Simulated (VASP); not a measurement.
# CdF2 (Fm-3m) in VASP: a series of runs

Aim: see how the results for CdF2 move with the level of theory and the settings. Levels: HSE06, PBE-based global hybrid with 50 % exact exchange, PBE-based global hybrid with 35 % exact exchange, PBE-based global hybrid with 30 % exact exchange. Tasks: single point.

Program: VASP 6.6.1. These are calculated values, not measurements. Logs are shortened: lines on timing, memory, paths and dates and some standing lists are left out, and cuts for length are marked.

**1. The cell of the first run**

The structure is cubic, space group Fm-3m (No. 225). Conventional cell: a = 5.365 Å, b = 5.365 Å, c = 5.365 Å, α = 90.00°, β = 90.00°, γ = 90.00°. Within 3.1 Å of Cd (site symmetry m-3m) lie 8 F at 2.32 Å. F (site symmetry -43m) has 4 Cd at 2.32 Å and 6 F at 2.68 Å within 3.1 Å.

**2. Single point, HSE06**

POSCAR reads:

```
CdF2
1.0
    0.0000000000      2.6825809990      2.6825809990
    2.6825809990      0.0000000000      2.6825809990
    2.6825809990      2.6825809990      0.0000000000
Cd F
1 2
Direct
    0.0000000000      0.0000000000      0.0000000000
    0.2500000000      0.2500000000      0.2500000000
    0.7500000000      0.7500000000      0.7500000000
```

INCAR.step1 reads:

```
PREC = Accurate
ENCUT = 520
EDIFF = 1E-5
ISMEAR = 0
SIGMA = 0.01
LREAL = F
LASPH = T
NELM = 60
ALGO = Normal
ISIF = 2
LWAVE = T
GGA = PE
NBANDS = 20
```

INCAR.step2 reads:

```
PREC = Accurate
ENCUT = 520
EDIFF = 1E-7
ISMEAR = 0
SIGMA = 0.01
LREAL = F
LASPH = T
NELM = 60
ALGO = Normal
ISIF = 2
LWAVE = F
LCHARG = T
GGA = PE
LHFCALC = T
HFSCREEN = 0.2079
PRECFOCK = Normal
LELF = T
LVHAR = T
ISTART = 1
NBANDS = 20
```

KPOINTS reads:

```
Automatic mesh
0
Gamma
  4 4 4
```

Potentials or basis: VASP PAW PBE potentials, release 64 (Cd, F).

Run with:

```console
$ cat potpaw_PBE.64/Cd/POTCAR potpaw_PBE.64/F/POTCAR > POTCAR
$ cp INCAR.step1 INCAR
$ mpirun -np 1 vasp_std > vasp.out
$ cp INCAR.step2 INCAR
$ mpirun -np 1 vasp_std > vasp.out
```

OUTCAR:

```text
PREC = Accurate
   ENCUT = 520
   EDIFF = 1E-7
   ISMEAR = 0
   LREAL = F
   LASPH = T
   NELM = 60
   ISIF = 2
   GGA = PE
   LHFCALC = T
   HFSCREEN = 0.2079
   PRECFOCK = Normal
   ISTART = 1

 ion  position               nearest neighbor table
   1  0.000  0.000  0.000-   3 2.32   3 2.32   3 2.32   2 2.32   3 2.32   2 2.32   2 2.32   2 2.32

   2  0.250  0.250  0.250-   1 2.32   1 2.32   1 2.32   1 2.32
   3  0.750  0.750  0.750-   1 2.32   1 2.32   1 2.32   1 2.32

  LATTYP: Found a face centered cubic cell.
 ALAT       =     5.3651619980

  Lattice vectors:

 A1 = (   0.0000000000,   2.6825809990,   2.6825809990)
 A2 = (   2.6825809990,   0.0000000000,   2.6825809990)
 A3 = (   2.6825809990,   2.6825809990,   0.0000000000)

Analysis of symmetry for initial positions (statically):
=====================================================================
 Subroutine PRICEL returns:
 Original cell was already a primitive cell.

 Routine SETGRP: Setting up the symmetry group for a
 face centered cubic supercell.

 Subroutine GETGRP returns: Found 48 space group operations
 (whereof 48 operations were pure point group operations)
 out of a pool of 48 trial point group operations.

The static configuration has the point symmetry O_h .

Analysis of symmetry for dynamics (positions and initial velocities):
=====================================================================
 Subroutine PRICEL returns:
 Original cell was already a primitive cell.

 Routine SETGRP: Setting up the symmetry group for a
 face centered cubic supercell.

 Subroutine GETGRP returns: Found 48 space group operations
 (whereof 48 operations were pure point group operations)
 out of a pool of 48 trial point group operations.

The dynamic configuration has the point symmetry O_h .

 Subroutine INISYM returns: Found 48 space group operations
 (whereof 48 operations are pure point group operations),
 and found     1 'primitive' translations

----------------------------------------------------------------------------------------

                                     Primitive cell

  volume of cell :      38.6090

  direct lattice vectors                    reciprocal lattice vectors
     0.000000000  2.682580999  2.682580999    -0.186387662  0.186387662  0.186387662
[... 74 lines left out ...]
   NSW    =      0    number of steps for IOM
   IBRION =     -1    ionic relax: 0-MD 1-quasi-New 2-CG
   NFREE  =      0    steps in history (QN), initial steepest desc. (CG)
   ISIF   =      2    stress and relaxation
   ISYM   =      3    0-nonsym 1-usesym 2-fastsym
   POTIM  = 0.5000    time-step for ionic-motion
   TEBEG  =    0.0;   TEEND  =   0.0 temperature during run
   PSTRESS=    0.0 pullay stress
   NELECT =      26.0000    total number of electrons
   NUPDOWN=      -1.0000    fix difference up-down
   EMIN   =  10.00;   EMAX   =-10.00  energy-range for DOS
   EFERMI =   0.00;   METHOD = LEGACY
   ISMEAR =     0;   SIGMA  =   0.01  broadening in eV -4-tet -1-fermi 0-gaus
   EFERMI_NEDOS =   21; number of points for ismear=-14 and -15
   IALGO  =     38    algorithm
   IMIX   =      1    mixing-type and parameters
     AMIX     =   0.40;   BMIX     =  1.00
     AMIX_MAG =   1.60;   BMIX_MAG =  1.00
  volume/ion in A,a.u.               =      12.87        86.85
  Fermi-wavevector in a.u.,A,eV,Ry     =   1.434949  2.711660 28.015462  2.059078
  Thomas-Fermi vector in A             =   2.554301
   LORBIT       =      0    0 simple, 1 ext, 2 COOP (PROOUT), +10 PAW based schemes
   GGA     = PE    functional components
   LHFCALC =     T    Hartree Fock is set to
   PRECFOCK=normal    Normal, Fast or Accurate (Low or Medium for compatibility)
   ENCUT4O =  -1.0   cutoff for four orbital integrals eV
   NKREDX  =     1    reduce k-point grid by
   NKREDY  =     1    reduce k-point grid by
   NKREDZ  =     1    reduce k-point grid by
   AEXX    =    0.2500 exact exchange contribution
   HFSCREEN=    0.2079 screening length (either q_TF or 0.3 A-1)
   HFSCREENC=   0.2079 screening length for correlation (either q_TF or 0.3 A-1)
   ENCUTFOCK=  -1.0 apply spherical cutoff to Coloumb kernel
   IVDW    =     0    specifies the selected vdW correction
   LEPSILON=     F    determine dielectric tensor
   LRPA    =     F    only Hartree local field effects (RPA)
 non-spin polarized calculation
 Gauss-broadening in eV      SIGMA  =   0.01
  energy-cutoff  :      520.00
  volume of cell :       38.61
 maximum number of plane-waves:      1056
  NGX = 24; NGY = 24; NGZ = 24

 number of electron      25.9999999 magnetization

 Free energy of the ion-electron system (eV)
  ---------------------------------------------------
  ext. energy  EPLUGINS =         0.00000000
  ---------------------------------------------------
  free energy    TOTEN  =       -14.35071348 eV

  energy without entropy =      -14.35071348  energy(sigma->0) =      -14.35071348

 E-fermi :  -2.6459     XC(G=0):  -8.5546

 val. band max:       -2.7659786274   @ k =  -0.2500   0.5000   0.2500
 cond. band min:       2.4472920527   @ k =   0.0000   0.0000   0.0000
 fundamental gap:      5.2132706800
 Fermi energy:        -2.6459261108

 k-point     1 :       0.0000    0.0000    0.0000
  band No.  band energies     occupation
      1     -25.3049      2.00000
      2     -24.1288      2.00000
      3      -8.8510      2.00000
      4      -8.8510      2.00000
      5      -8.8510      2.00000
      6      -7.4908      2.00000
[... 173 lines left out ...]
     19      18.9087      0.00000
     20      21.1140      0.00000

------------------------ aborting loop because EDIFF is reached ----------------------------------------

  FORCE on cell =-STRESS in cart. coord.  units (eV):
  Direction    XX          YY          ZZ          XY          YZ          ZX
  --------------------------------------------------------------------------------------
  -------------------------------------------------------------------------------------
  Total        1.0232618      1.0232618      1.0232618      0.0000000      0.0000000     -0.0000000
  in kB       42.4628189     42.4628189     42.4628189      0.0000000      0.0000000     -0.0000000
  external PRESSURE =      42.4628189 kB  Pullay stress =       0.0000000 kB

 VOLUME and BASIS-vectors are now :
 -----------------------------------------------------------------------------
  energy-cutoff  :      520.00
  volume of cell :       38.61
      direct lattice vectors                 reciprocal lattice vectors
     0.000000000  2.682580999  2.682580999    -0.186387662  0.186387662  0.186387662
     2.682580999  0.000000000  2.682580999     0.186387662 -0.186387662  0.186387662
     2.682580999  2.682580999  0.000000000     0.186387662  0.186387662 -0.186387662

 POSITION                                       TOTAL-FORCE (eV/Angst)
 -----------------------------------------------------------------------------------
      0.00000      0.00000      0.00000        -0.000000      0.000000     -0.000000
      1.34129      1.34129      1.34129        -0.000000     -0.000000      0.000000
      4.02387      4.02387      4.02387         0.000000      0.000000      0.000000
 -----------------------------------------------------------------------------------
    total drift:                               -0.000002     -0.000003     -0.000003

  FREE ENERGIE OF THE ION-ELECTRON SYSTEM (eV)
  ---------------------------------------------------
  free  energy   TOTEN  =       -14.3507134761 eV

  energy  without entropy=      -14.3507134761  energy(sigma->0) =      -14.35071348
```

OUTCAR.step1:

```text
PREC = Accurate
   ENCUT = 520
   EDIFF = 1E-5
   ISMEAR = 0
   LREAL = F
[... 391 lines left out ...]
      0.00000      0.00000      0.00000        -0.000000      0.000000      0.000000
      1.34129      1.34129      1.34129        -0.000000     -0.000000     -0.000000
      4.02387      4.02387      4.02387         0.000000      0.000000      0.000000
 -----------------------------------------------------------------------------------
    total drift:                                0.000000      0.000000      0.000000

  FREE ENERGIE OF THE ION-ELECTRON SYSTEM (eV)
  ---------------------------------------------------
  free  energy   TOTEN  =       -10.8358497501 eV

  energy  without entropy=      -10.8358497501  energy(sigma->0) =      -10.83584975
```

OSZICAR.step1:

```text
N       E                     dE             d eps       ncg     rms          rms(c)
DAV:   1     0.208039476957E+03    0.20804E+03   -0.15379E+04   320   0.132E+03
DAV:   2    -0.238707287646E+01   -0.21043E+03   -0.20345E+03   336   0.348E+02
DAV:   3    -0.124764926004E+02   -0.10089E+02   -0.10059E+02   360   0.824E+01
DAV:   4    -0.125267308031E+02   -0.50238E-01   -0.50233E-01   340   0.596E+00
DAV:   5    -0.125269119659E+02   -0.18116E-03   -0.18116E-03   356   0.320E-01    0.104E+01
DAV:   6    -0.108059474646E+02    0.17210E+01   -0.39186E+00   396   0.362E+01    0.761E+00
DAV:   7    -0.108495629031E+02   -0.43615E-01   -0.86289E-01   320   0.827E+00    0.435E+00
DAV:   8    -0.108431559622E+02    0.64069E-02   -0.12613E-01   328   0.339E+00    0.686E-01
DAV:   9    -0.108351684247E+02    0.79875E-02   -0.30981E-02   372   0.219E+00    0.853E-02
DAV:  10    -0.108357334009E+02   -0.56498E-03   -0.27717E-03   328   0.555E-01    0.116E-01
DAV:  11    -0.108358272199E+02   -0.93819E-04   -0.99101E-05   340   0.951E-02    0.360E-02
DAV:  12    -0.108358480954E+02   -0.20875E-04   -0.31571E-05   312   0.511E-02    0.180E-02
DAV:  13    -0.108358497501E+02   -0.16547E-05   -0.55348E-06   268   0.194E-02
   1 F= -.10835850E+02 E0= -.10835850E+02  d E =-.106705E-43
```

It took 20 min on 1 thread of Oxide Virtual Turin-like, shared host; peak memory 0.24 GiB.

What came out:

| Property | Result |
| --- | --- |
| Free energy | -14.3507 eV |
| Pressure | 4.2 GPa |
| Band gap on the k mesh | 5.21 eV (least direct gap 5.78 eV) |

Caveat: the k points lie up to 0.51 Å⁻¹ apart; the PAW data sets were made with another functional, which shifts forces and pressure a little.

**3. Single point, PBE-based global hybrid with 50 % exact exchange**

POSCAR is that of step 2.

INCAR.step1 reads:

```
SYSTEM = CdF2
ALGO = Normal
EDIFF = 1E-5
ENCUT = 520
GGA = PE
ISIF = 2
ISMEAR = 0
LASPH = .TRUE.
LCHARG = .FALSE.
LREAL = .FALSE.
LWAVE = .TRUE.
NBANDS = 20
NELM = 100
PREC = Accurate
SIGMA = 0.01
```

INCAR.step2 reads:

```
SYSTEM = CdF2
AEXX = 0.5
ALGO = Normal
EDIFF = 1E-6
ENCUT = 520
GGA = PE
ISIF = 2
ISMEAR = 0
ISTART = 1
LASPH = .TRUE.
LCHARG = .FALSE.
LHFCALC = .TRUE.
LREAL = .FALSE.
LWAVE = .FALSE.
NBANDS = 20
NELM = 100
PREC = Accurate
PRECFOCK = Normal
SIGMA = 0.01
```

KPOINTS reads:

```
k-points
0
G
  4 4 4
  0 0 0
```

Potentials or basis: VASP PAW PBE potentials, release 64 (Cd, F).

Run with:

```console
$ cat potpaw_PBE.64/Cd/POTCAR potpaw_PBE.64/F/POTCAR > POTCAR
$ cp INCAR.step1 INCAR
$ mpirun -np 1 vasp_std > vasp.out
$ cp INCAR.step2 INCAR
$ mpirun -np 1 vasp_std > vasp.out
```

Run time: 23 min. Hardware: 1 thread of Oxide Virtual Turin-like, shared host; peak memory 0.15 GiB.

Results (log left out):

| Property | Result |
| --- | --- |
| Free energy | -19.5964 eV |
| Pressure | 0.4 GPa |
| Band gap on the k mesh | 9.01 eV (least direct gap 9.64 eV) |

Levels at points of the mesh, in eV from the valence-band top:
```
           k point  band 11  band 12  band 13  band 14  band 15  band 16
(0.00, 0.00, 0.00)    -0.63    -0.63    -0.63     9.01    18.97    18.97
(0.50, 0.00, 0.00)    -2.09    -0.49    -0.49    13.66    15.01    21.28
(0.50, 0.50, 0.00)    -0.59    -0.10    -0.10    14.69    15.85    17.52
```

Caveat: the k points lie up to 0.51 Å⁻¹ apart; the PAW data sets were made with another functional, which shifts forces and pressure a little. A k mesh can miss the band edges.

**4. Single point, PBE-based global hybrid with 35 % exact exchange**

POSCAR is that of step 3.

INCAR.step1 reads:

```
SYSTEM = CdF2
  PREC = Accurate
  ENCUT = 520
  EDIFF = 1E-5
  ISMEAR = 0
  SIGMA = 0.01
  LREAL = .False.
  LASPH = .True.
  NELM = 60
  ALGO = Normal
  ISIF = 2
  LWAVE = .True.
  NBANDS = 20
  GGA = PE
```

INCAR.step2 reads:

```
SYSTEM = CdF2
  PREC = Accurate
  ENCUT = 520
  EDIFF = 1E-7
  ISMEAR = 0
  SIGMA = 0.01
  LREAL = .False.
  LASPH = .True.
  NELM = 60
  ALGO = Normal
  ISIF = 2
  LWAVE = .False.
  LCHARG = .True.
  GGA = PE
  LHFCALC = .True.
  AEXX = 0.35
  PRECFOCK = Normal
  LELF = .True.
  LVHAR = .True.
  NBANDS = 20
  ISTART = 1
```

KPOINTS reads:

```
regular mesh
0
Gamma
  4 4 4
  0 0 0
```

Run with:

```console
$ cat potpaw_PBE.64/Cd/POTCAR potpaw_PBE.64/F/POTCAR > POTCAR
$ cp INCAR.step1 INCAR
$ mpirun -np 1 vasp_std > vasp.out
$ cp INCAR.step2 INCAR
$ mpirun -np 1 vasp_std > vasp.out
```

It took 29 min on 1 thread of Oxide Virtual Turin-like, shared host; peak memory 0.14 GiB.

Results (log left out):

* Free energy: -16.8820 eV
* Pressure: 2.5 GPa
* Band gap on the k mesh: 7.18 eV (least direct gap 7.77 eV)

Levels at points of the mesh, in eV from the valence-band top:
```tsv
k point	band 9	band 10	band 11	band 12	band 13	band 14	band 15	band 16	band 17	band 18
(0.00, 0.00, 0.00)	-1.07	-1.07	-0.59	-0.59	-0.59	7.18	17.07	17.07	17.07	21.97
(0.50, 0.00, 0.00)	-2.46	-2.03	-2.03	-0.46	-0.46	11.70	13.24	19.25	19.25	22.58
(0.50, 0.50, 0.00)	-3.26	-3.26	-0.57	-0.10	-0.10	12.67	13.97	15.82	19.07	19.07
```

Caveat: the k points lie up to 0.51 Å⁻¹ apart; the PAW data sets were made with another functional, which shifts forces and pressure a little.

**5. Single point, PBE-based global hybrid with 30 % exact exchange**

POSCAR is that of step 4.

INCAR.step1 reads:

```
PREC = Accurate ; ENCUT = 520
EDIFF = 1E-5 ; ISMEAR = 0
SIGMA = 0.01 ; LREAL = F
LASPH = T ; NELM = 100
ALGO = Normal ; ISIF = 2
LWAVE = T ; GGA = PE
NBANDS = 20
```

INCAR.step2 reads:

```
PREC = Accurate ; ENCUT = 520
EDIFF = 1E-6 ; ISMEAR = 0
SIGMA = 0.01 ; LREAL = F
LASPH = T ; NELM = 100
ALGO = Normal ; ISIF = 2
LWAVE = F ; LCHARG = T
GGA = PE ; LHFCALC = T
AEXX = 0.3 ; PRECFOCK = Normal
LELF = T ; LVHAR = T
ISTART = 1 ; NBANDS = 20
```

KPOINTS reads:

```
regular mesh
0
Gamma
  4 4 4
```

Run with:

```console
$ cat potpaw_PBE.64/Cd/POTCAR potpaw_PBE.64/F/POTCAR > POTCAR
$ cp INCAR.step1 INCAR
$ mpirun -np 1 vasp_std > vasp.out
$ cp INCAR.step2 INCAR
$ mpirun -np 1 vasp_std > vasp.out
```

Run time: 24 min. Hardware: 1 thread of Oxide Virtual Turin-like, shared host; peak memory 0.14 GiB.

The run converged. Its results:

```
Free energy            : -15.9924 eV
Pressure               : 3.2 GPa
Band gap on the k mesh : 6.58 eV (least direct gap 7.16 eV)
```

Levels at points of the mesh, in eV from the valence-band top:
| k point | band 11 | band 12 | band 13 | band 14 | band 15 | band 16 |
| --- | --- | --- | --- | --- | --- | --- |
| (0.00, 0.00, 0.00) | -0.58 | -0.58 | -0.58 | 6.58 | 16.45 | 16.45 |
| (0.50, 0.00, 0.00) | -2.01 | -0.45 | -0.45 | 11.05 | 12.66 | 18.58 |
| (0.50, 0.50, 0.00) | -0.56 | -0.10 | -0.10 | 12.01 | 13.35 | 15.26 |

Caveat: the k points lie up to 0.51 Å⁻¹ apart; the PAW data sets were made with another functional, which shifts forces and pressure a little.

**6. Summary**

```csv
level,share of exact exchange,screening parameter,gap on the mesh (eV),pressure (GPa)
HSE06,0.25,0.2079 1/Å,5.21,4.2
PBE-based global hybrid with 50 % exact exchange,0.5,-,9.01,0.4
PBE-based global hybrid with 35 % exact exchange,0.35,-,7.18,2.5
PBE-based global hybrid with 30 % exact exchange,0.3,-,6.58,3.2
```

Alike in all rows: task single point; potentials or basis VASP PAW PBE potentials, release 64 (Cd, F); no spin polarisation; cell as given; k mesh 4 × 4 × 4; cutoff (eV) 520; smearing gaussian 0.01 eV.

Caveats: all runs use coarse meshes; the PAW data sets were made with another functional, which shifts forces and pressure a little.

Total energies depend on the potentials used, so only differences within one code and one set of settings carry meaning.
